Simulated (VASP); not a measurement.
Crystal: Ga4As3P.

```
P Ga As
1.0
     4.02206    0.00000    0.00000
     0.00000    4.02206    0.00000
     0.00000    0.00000   11.34789
P Ga As
1 4 3
Cartesian
  0.0000 0.0000 0.0000
  0.0000 2.0110 10.0070
  2.0110 0.0000 7.1196
  0.0000 2.0110 4.2283
  2.0110 0.0000 1.3408
  2.0110 2.0110 8.5628
  0.0000 0.0000 5.6739
  2.0110 2.0110 2.7851
```

- Program: VASP 6.6.1
- Task: relaxation of cell and atoms
- Functional: r2SCAN
- Potentials or basis: VASP PAW PBE potentials, release 64 (P, Ga_d, As)
- Cutoff: 550 eV
- k mesh: 6 × 6 × 2
- Occupations: fermi-dirac, width 0.02 eV
- Spin: no spin polarisation

At the start: pressure -2.6 GPa; volume 22.95 Å³/atom.

Question: Where does the relaxation end?

Answer: Over 15 steps the energy falls by 7.4 meV/atom and the volume is 22.10 Å³/atom (-3.7 %); space group P-4m2 (No. 115, to 0.1 Å) before and after.

The path:
```
step  energy change (eV)  largest force (eV/Å)  pressure (GPa)  volume (Å³)
   1              0.0000                0.0520           -2.64       183.57
   2             -0.0465                0.0244            1.39       173.73
   3             -0.0591                0.0171           -0.37       176.71
   4             -0.0585                0.0187            0.31       176.08
   5             -0.0589                0.0180            0.18       176.36
   6             -0.0590                0.0176            0.11       176.54
   7             -0.0591                0.0098           -0.05       176.90
   8             -0.0591                0.0133            0.02       176.74
   9             -0.0591                0.0115           -0.03       176.82
  10             -0.0591                0.0122            0.00       176.79
  11             -0.0591                0.0118           -0.01       176.81
  12             -0.0591                0.0117           -0.01       176.81
  13             -0.0591                0.0080           -0.01       176.80
  14             -0.0591                0.0072            0.01       176.78
  15             -0.0591                0.0010           -0.01       176.80
```

Final structure:
```cif
data_structure
_symmetry_space_group_name_H-M 'P 1'
_symmetry_Int_Tables_number 1
_cell_length_a 3.9706
_cell_length_b 3.9706
_cell_length_c 11.2148
_cell_angle_alpha 90.000
_cell_angle_beta 90.000
_cell_angle_gamma 90.000
_cell_volume 176.80
loop_
_atom_site_label
_atom_site_type_symbol
_atom_site_fract_x
_atom_site_fract_y
_atom_site_fract_z
_atom_site_occupancy
P1 P 0.00000 0.00000 0.00000 1
Ga1 Ga 0.00000 0.50000 0.88150 1
Ga2 Ga 0.50000 0.00000 0.62726 1
Ga3 Ga 0.00000 0.50000 0.37274 1
Ga4 Ga 0.50000 0.00000 0.11850 1
As1 As 0.50000 0.50000 0.75431 1
As2 As 0.00000 0.00000 0.50000 1
As3 As 0.50000 0.50000 0.24569 1
```

Caveat: the PAW data sets were made with another functional, which shifts forces and pressure a little.

Time and hardware: the r2SCAN cell relaxation behind this (8 atoms in its input) took 2.3 h on one MPI rank of virtual AMD Turin. The command was `mpirun -np 1 vasp_std > vasp.out`. The host was shared, so the time is rough.
